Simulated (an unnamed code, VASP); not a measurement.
**CdSe in VASP and in the unnamed code**

File INCAR:

```
PREC = Accurate ; ENCUT = 600
EDIFF = 1E-7 ; ISMEAR = 0
SIGMA = 0.1 ; LREAL = F
LASPH = T ; NELM = 80
ALGO = Normal ; ISIF = 3
LWAVE = F ; LCHARG = F
GGA = PE ; IBRION = 2
NSW = 90 ; EDIFFG = -0.04
```

Contents of KPOINTS:

```
Automatic mesh
0
Gamma
  4 4 4
```

The input POSCAR:

```
CdSe
1.0
    7.2162488500      0.0000000000      0.0000000000
    0.0000000000      4.4082228700      0.0000000000
    0.0000000000      0.0000000000      7.4097616800
Cd Se
4 4
Direct
    0.8210678200      0.7500000000      0.4095370000
    0.6789321800      0.2500000000      0.9095370000
    0.3210678200      0.7500000000      0.0904630000
    0.1789321800      0.2500000000      0.5904630000
    0.8210678200      0.2500000000      0.5904630000
    0.6789321800      0.7500000000      0.0904630000
    0.3210678200      0.2500000000      0.9095370000
    0.1789321800      0.7500000000      0.4095370000
```

Input for the unnamed code:

```yaml
crystal:
  lattice:
    - [7.21624885, 0.0, 0.0]
    - [0.0, 4.40822287, 0.0]
    - [0.0, 0.0, 7.40976168]
  atoms:
    - { symbol: Cd, position: [0.82106782, 0.75, 0.409537] }
    - { symbol: Cd, position: [0.67893218, 0.25, 0.909537] }
    - { symbol: Cd, position: [0.32106782, 0.75, 0.090463] }
    - { symbol: Cd, position: [0.17893218, 0.25, 0.590463] }
    - { symbol: Se, position: [0.82106782, 0.25, 0.590463] }
    - { symbol: Se, position: [0.67893218, 0.75, 0.090463] }
    - { symbol: Se, position: [0.32106782, 0.25, 0.909537] }
    - { symbol: Se, position: [0.17893218, 0.75, 0.409537] }
basis:
  ecutwfc: 420
kpoints:
  mp_grid: { grid: [4, 4, 4] }
hamiltonian:
  xc: pbe
scf:
  occupations: { method: gaussian, width: 0.1 }
  lower_state_search: "off"
output:
  forces: true
  stress: true
  eigenvalues: true
relax:
  adjacent_minimum: "off"
  f_tol: 0.04
  max_steps: 70
  cell: { stress_tol: 0.4 }
```

Alike in both runs: task relaxation of cell and atoms; functional PBE; k mesh 4 × 4 × 4; occupations gaussian, width 0.1 eV; no spin polarisation.

|  | VASP | unnamed code |
| --- | --- | --- |
| version | VASP 6.6.1 | unnamed code |
| potentials or method | VASP PAW PBE potentials, release 64 (Cd, Se), cutoff 600 eV | scalar-relativistic, plane waves, PAW |
| valence electrons in the cell | 72 | 144 |

```csv
,VASP,unnamed code,unnamed code less VASP
"gap on the k mesh at the Fermi level, each at its own relaxed structure (eV)",0.77,0.84,+0.072
relaxed volume (Å³/atom),34.06,33.97,-0.088
relaxed length of the cell vector where the two differ most in proportion (Å),7.622,7.444,-0.1785
```

VASP's potentials hold 72 valence electrons a cell and the unnamed code's 144, so a difference there can come from the potentials and not from the codes.

Noted on VASP's run: the volume moved by over 15 %.

Time and hardware:

- unnamed code: 198 s of wall time on 1 thread of an Arm Neoverse V1, started by `dft run input.yaml --threads 1 --pin off --max-ram 2560MiB --backend cpu --events-out ev --progress --plain --runs-dir out`.

Each run was timed once on a host shared with other jobs, which can slow it. The unnamed code's time covers its whole relaxation, of 5 steps. The unnamed code was a development build.
